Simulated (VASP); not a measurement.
# Cu in VASP: single point with PBEsol+D4

Aim: the single point of Cu with PBEsol+D4.

All numbers are computed with VASP 6.6.1; they aren't measurements. Logs are shortened: lines on timing, memory, paths and dates and some standing lists are left out, and cuts for length are marked.

## Step 1: The cell of the first run

The cell holds a slab with vacuum, 3 atoms: a = 2.457 Å, b = 2.457 Å, c = 20.980 Å, α = 90.00°, β = 90.00°, γ = 120.00°.

## Step 2: Single point, PBEsol+D4

The input, INCAR:

```
ALGO = Normal
DIPOL = 0.5 0.5 0.432
EDIFF = 1E-6
ENCUT = 520
GGA = PS
GGA_COMPAT = F
IDIPOL = 3
ISIF = 2
ISMEAR = 1
IVDW = 13
LASPH = T
LCHARG = T
LDIPOL = T
LELF = T
LREAL = F
LVACPOTAV = T
LVHAR = T
LWAVE = F
NBANDS = 24
NELM = 120
NELMDL = -8
PREC = Accurate
SIGMA = 0.1
```

The input, KPOINTS:

```
k-points
0
Gamma
  15 15 1
```

The input, POSCAR:

```
Cu
1.0
    2.4568680162      0.0000000000      0.0000000000
   -1.2284340081      2.1277101158      0.0000000000
    0.0000000000      0.0000000000     20.9804600194
Cu
3
Direct
    0.0000000000      0.0000000000      0.3336437806
    0.6666666667      0.3333333333      0.4316807322
    0.3333333333      0.6666666667      0.5293132408
```

Potentials or basis: VASP PAW PBE potentials, release 64 (Cu).

Run with:

```console
$ cat potpaw_PBE.64/Cu/POTCAR > POTCAR
$ mpirun -np 1 vasp_std > vasp.out
```

OUTCAR:

```text
EDIFF = 1E-6
   ENCUT = 520
   GGA = PS
   ISIF = 2
   ISMEAR = 1
   IVDW = 13
   LASPH = T
   LREAL = F
   NELM = 120
   NELMDL = -8
   PREC = Accurate

 ion  position               nearest neighbor table
   1  0.000  0.000  0.334-   2 2.50   2 2.50   2 2.50
   2  0.667  0.333  0.432-   3 2.49   3 2.49   3 2.49   1 2.50   1 2.50   1 2.50
   3  0.333  0.667  0.529-   2 2.49   2 2.49   2 2.49

  LATTYP: Found a hexagonal cell.
 ALAT       =     2.4568680162
 C/A-ratio  =     8.5395144880

  Lattice vectors:

 A1 = (   2.4568680162,   0.0000000000,   0.0000000000)
 A2 = (  -1.2284340081,   2.1277101158,   0.0000000000)
 A3 = (   0.0000000000,   0.0000000000,  20.9804600194)

Analysis of symmetry for initial positions (statically):
=====================================================================
 Subroutine PRICEL returns:
 Original cell was already a primitive cell.

 Routine SETGRP: Setting up the symmetry group for a
 hexagonal supercell.

 Subroutine GETGRP returns: Found  6 space group operations
 (whereof  6 operations were pure point group operations)
 out of a pool of 24 trial point group operations.

The static configuration has the point symmetry C_3v.

Analysis of symmetry for dynamics (positions and initial velocities):
=====================================================================
 Subroutine PRICEL returns:
 Original cell was already a primitive cell.

 Routine SETGRP: Setting up the symmetry group for a
 hexagonal supercell.

 Subroutine GETGRP returns: Found  6 space group operations
 (whereof  6 operations were pure point group operations)
 out of a pool of 24 trial point group operations.

The dynamic configuration has the point symmetry C_3v.

 Subroutine INISYM returns: Found  6 space group operations
 (whereof  6 operations are pure point group operations),
 and found     1 'primitive' translations

----------------------------------------------------------------------------------------

                                     Primitive cell

  volume of cell :     109.6754

  direct lattice vectors                    reciprocal lattice vectors
     2.456868016  0.000000000  0.000000000     0.407022271  0.234994418  0.000000000
    -1.228434008  2.127710116  0.000000000     0.000000000  0.469988836  0.000000000
     0.000000000  0.000000000 20.980460019     0.000000000  0.000000000  0.047663397

[... 87 lines left out ...]
   EDIFFG = 0.1E-04   stopping-criterion for IOM
   NSW    =      0    number of steps for IOM
   IBRION =     -1    ionic relax: 0-MD 1-quasi-New 2-CG
   NFREE  =      0    steps in history (QN), initial steepest desc. (CG)
   ISIF   =      2    stress and relaxation
   ISYM   =      2    0-nonsym 1-usesym 2-fastsym
   POTIM  = 0.5000    time-step for ionic-motion
   TEBEG  =    0.0;   TEEND  =   0.0 temperature during run
   PSTRESS=    0.0 pullay stress
   NELECT =      33.0000    total number of electrons
   NUPDOWN=      -1.0000    fix difference up-down
   EMIN   =  10.00;   EMAX   =-10.00  energy-range for DOS
   EFERMI =   0.00;   METHOD = LEGACY
   ISMEAR =     1;   SIGMA  =   0.10  broadening in eV -4-tet -1-fermi 0-gaus
   EFERMI_NEDOS =   21; number of points for ismear=-14 and -15
   IALGO  =     38    algorithm
   IMIX   =      4    mixing-type and parameters
     AMIX     =   0.40;   BMIX     =  1.00
     AMIX_MAG =   1.60;   BMIX_MAG =  1.00
  volume/ion in A,a.u.               =      36.56       246.71
  Fermi-wavevector in a.u.,A,eV,Ry     =   1.097008  2.073044 16.373606  1.203426
  Thomas-Fermi vector in A             =   2.233360
   LORBIT       =      0    0 simple, 1 ext, 2 COOP (PROOUT), +10 PAW based schemes
   GGA     = PS    functional components
   LHFCALC =     F    Hartree Fock is set to
   AEXX    =    0.0000 exact exchange contribution
   IVDW    =    13    specifies the selected vdW correction
   LEPSILON=     F    determine dielectric tensor
   LRPA    =     F    only Hartree local field effects (RPA)
 non-spin polarized calculation
 Methfessel and Paxton  Order N= 1 SIGMA  =   0.10
  energy-cutoff  :      520.00
  volume of cell :      109.68
 maximum number of plane-waves:      2998
   NGX =  9   NGY =  9   NGZ = 79

 dipolmoment           0.000000      0.000000      0.000175 electrons x Angstroem

 number of electron      32.9999986 magnetization

 dipolmoment           0.000000      0.000000     -0.000093 electrons x Angstroem

 Free energy of the ion-electron system (eV)
  ---------------------------------------------------
  ext. energy  EPLUGINS =         0.00000000
  ---------------------------------------------------
  free energy    TOTEN  =       -11.86125311 eV

  energy without entropy =      -11.86104242  energy(sigma->0) =      -11.86118288

 E-fermi :  -0.8950     XC(G=0):  -4.8439

 val. band max:       -0.9071866784   @ k =   0.0667   0.0000   0.0000
 cond. band min:      -0.8195021987   @ k =   0.1333   0.1333   0.0000
 fundamental gap:      0.0876844797
 Fermi energy:        -0.8949949403

 k-point     1 :       0.0000    0.0000    0.0000
  band No.  band energies     occupation
      1     -10.2421      2.00000
      2      -8.1895      2.00000
      3      -6.6716      2.00000
      4      -4.2917      2.00000
      5      -4.1749      2.00000
      6      -4.1274      2.00000
[... 637 lines left out ...]
     23       9.4400      0.00000
     24       9.7781      0.00000

 [... further k-points ...]

------------------------ aborting loop because EDIFF is reached ----------------------------------------

  DFT-D4 for vdW energy calculation

  Edisp (eV):   -0.67444

  FORCE on cell =-STRESS in cart. coord.  units (eV):
  Direction    XX          YY          ZZ          XY          YZ          ZX
  --------------------------------------------------------------------------------------
  -------------------------------------------------------------------------------------
  Total       0.19904     0.19904     0.09373     0.00000     0.00000     0.00000
  in kB       2.90758     2.90758     1.36923     0.00000     0.00000     0.00000
  external pressure =        2.39 kB  Pullay stress =        0.00 kB

 VOLUME and BASIS-vectors are now :
 -----------------------------------------------------------------------------
  energy-cutoff  :      520.00
  volume of cell :      109.68
      direct lattice vectors                 reciprocal lattice vectors
     2.456868016  0.000000000  0.000000000     0.407022271  0.234994418  0.000000000
    -1.228434008  2.127710116  0.000000000     0.000000000  0.469988836  0.000000000
     0.000000000  0.000000000 20.980460019     0.000000000  0.000000000  0.047663397

 POSITION                                       TOTAL-FORCE (eV/Angst)
 -----------------------------------------------------------------------------------
      0.00000      0.00000      7.00000        -0.000000     -0.000000     -0.004448
      1.22843      0.70924      9.05686         0.000000      0.000000     -0.039653
     -0.00000      1.41847     11.10524         0.000000      0.000000      0.044101
 -----------------------------------------------------------------------------------
    total drift:                                0.000000      0.000000     -0.000977

  FREE ENERGIE OF THE ION-ELECTRON SYSTEM (eV)
  ---------------------------------------------------
  free  energy   TOTEN  =       -12.5356953608 eV

  energy  without entropy=      -12.5354846714  energy(sigma->0) =      -12.53562513

 vacuum level on the upper side and lower side of the slab         4.036         4.040
```

stdout:

```text
POSCAR found type information on POSCAR Cu
 POSCAR found :  1 types and       3 ions
 scaLAPACK will be used
 -----------------------------------------------------------------------------
|                                                                             |
[... 23 lines left out ...]
|     field-free region was found. Please increase the size of  your cell     |
|     in the dimension of the dipole correction to obtain accurate            |
|     workfunction values.                                                    |
|                                                                             |
 -----------------------------------------------------------------------------
```

It took 2.3 min on 1 thread of Intel Xeon 8481C, shared host; peak memory 0.24 GiB.

What came out:

```
Free energy                : -12.5357 eV
Largest force              : 0.044 eV/Å
Band gap on the k mesh     : zero (an odd number of electrons rules out a gap without spin polarisation)
Dispersion energy per atom : -0.225 eV
```

Forces on the atoms (eV/Å):
```
Cu   0.000  0.000 -0.004
Cu   0.000  0.000 -0.040
Cu   0.000  0.000  0.044
```

Levels at points of the mesh, in eV from the Fermi level:
| k point | band 14 | band 15 | band 16 | band 17 | band 18 | band 19 | band 20 | band 21 |
| --- | --- | --- | --- | --- | --- | --- | --- | --- |
| (0.00, 0.00, 0.00) | -1.91 | -1.91 | -1.76 | -1.69 | -1.69 | -0.43 | 4.39 | 4.86 |

Caveat: the PAW data sets were made with another functional, which shifts forces and pressure a little.

The gap in the log of VASP goes by the Fermi energy; the results here count the filled bands.